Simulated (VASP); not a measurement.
Here is a VASP 6.6.1 calculation.

Contents of INCAR:

```
SYSTEM = Zr
ALGO = Normal
EDIFF = 1E-6
ENCUT = 500
GGA = PS
GGA_COMPAT = .FALSE.
ISIF = 2
ISMEAR = 0
LASPH = .TRUE.
LCHARG = .TRUE.
LELF = .TRUE.
LREAL = .FALSE.
LVHAR = .TRUE.
LWAVE = .FALSE.
NBANDS = 12
NELM = 120
PREC = Accurate
SIGMA = 0.1
```

Contents of KPOINTS:

```
k-points
0
G
  16 16 16
  0 0 0
```

The input POSCAR:

```
Zr
1.0
   -1.7435368000      1.7435368000      1.7435368000
    1.7435368000     -1.7435368000      1.7435368000
    1.7435368000      1.7435368000     -1.7435368000
Zr
1
Direct
    0.0000000000      0.0000000000      0.0000000000
```

Potentials or basis: VASP PAW PBE potentials, release 64 (Zr_sv).

Command:

```console
$ cat potpaw_PBE.64/Zr_sv/POTCAR > POTCAR
$ mpirun -np 1 vasp_std > vasp.out
```

Q: Predict the pressure.

A: 2.9 GPa.

Q: Estimate the band gap on the k mesh.

A: Zero (bands 6 and 7 overlap by 1.95 eV).

Caveat: the cell differs from its parent crystal (strained); the PAW data sets were made with another functional, which shifts forces and pressure a little.

Run time: the PBEsol single point behind this needed 45 s of wall time on one MPI rank of Intel Xeon 8259CL. The host was shared with other jobs.
